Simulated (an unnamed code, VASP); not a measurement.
**Two plane-wave programs on K2S**

The input INCAR:

```
PREC = Accurate
ENCUT = 500
EDIFF = 1E-6
ISMEAR = 0
SIGMA = 0.01
LREAL = False
LASPH = True
NELM = 120
ALGO = Normal
ISIF = 2
LWAVE = False
LCHARG = False
GGA = PS
NBANDS = 19
GGA_COMPAT = False
```

The input KPOINTS:

```
Automatic mesh
0
Gamma
  6 6 6
```

Contents of POSCAR:

```
K2S
1.0
    0.0000000000      3.7069394613      3.7069394613
    3.7069394613      0.0000000000      3.7069394613
    3.7069394613      3.7069394613      0.0000000000
K S
2 1
Direct
    0.2500000000      0.2500000000      0.2500000000
    0.7500000000      0.7500000000      0.7500000000
    0.0000000000      0.0000000000      0.0000000000
```

The input input.yaml:

```yaml
crystal:
  lattice:
    - [0.0, 3.7069394613, 3.7069394613]
    - [3.7069394613, 0.0, 3.7069394613]
    - [3.7069394613, 3.7069394613, 0.0]
  atoms:
    - { symbol: K, position: [0.25, 0.25, 0.25] }
    - { symbol: K, position: [0.75, 0.75, 0.75] }
    - { symbol: S, position: [0.0, 0.0, 0.0] }
kpoints:
  mp_grid: { grid: [6, 6, 6] }
  band_path:
    path:
      - [0.0, 0.0, 0.0]
      - [0.5, 0.0, 0.5]
      - [0.625, 0.25, 0.625]
      - [0.375, 0.375, 0.75]
      - [0.5, 0.5, 0.5]
      - [0.5, 0.25, 0.75]
      - [0.0, 0.5, 0.5]
    npoints: 1
hamiltonian:
  xc: pbesol
scf:
  occupations: { method: fixed }
  n_extra_bands: 4
output:
  forces: true
  stress: true
  eigenvalues: true
```

Alike in both runs: functional PBEsol; k mesh 6 × 6 × 6; no spin polarisation.

```csv
,VASP,unnamed code
version,VASP 6.6.1,unnamed code
potentials or method,"VASP PAW PBE potentials, release 64 (K_sv, S)",unnamed-code PAW
plane-wave cutoff (eV),500,420
occupations,"gaussian, width 0.01 eV",fixed
valence electrons in the cell,24,24
task,single point,band structure
```

VASP gave:

| Property | Result |
| --- | --- |
| gap on the k mesh at the Fermi level (eV) | 2.27 |
| least direct gap on the mesh (eV) | 2.47 |
| pressure (GPa) | -0.5 |

Problem. What did the unnamed code give for the same quantities?

Solution. gap on the k mesh at the Fermi level (eV): 2.27; least direct gap on the mesh (eV): 2.47; pressure (GPa): -0.6.

VASP's potentials were made for PBE, not for PBEsol.

How long it took:

- unnamed code: 0.82 s of wall time on 2 threads of an AMD EPYC 7R13 (Zen 3), started by `dft run input.yaml --threads 2 --pin off --max-ram 20275MiB --backend cpu --events-out ev --progress --plain --runs-dir out`.

Each time is that of a single run on a shared host, so it is rough. A run may also have computed things that aren't shown. The unnamed code was a development build.
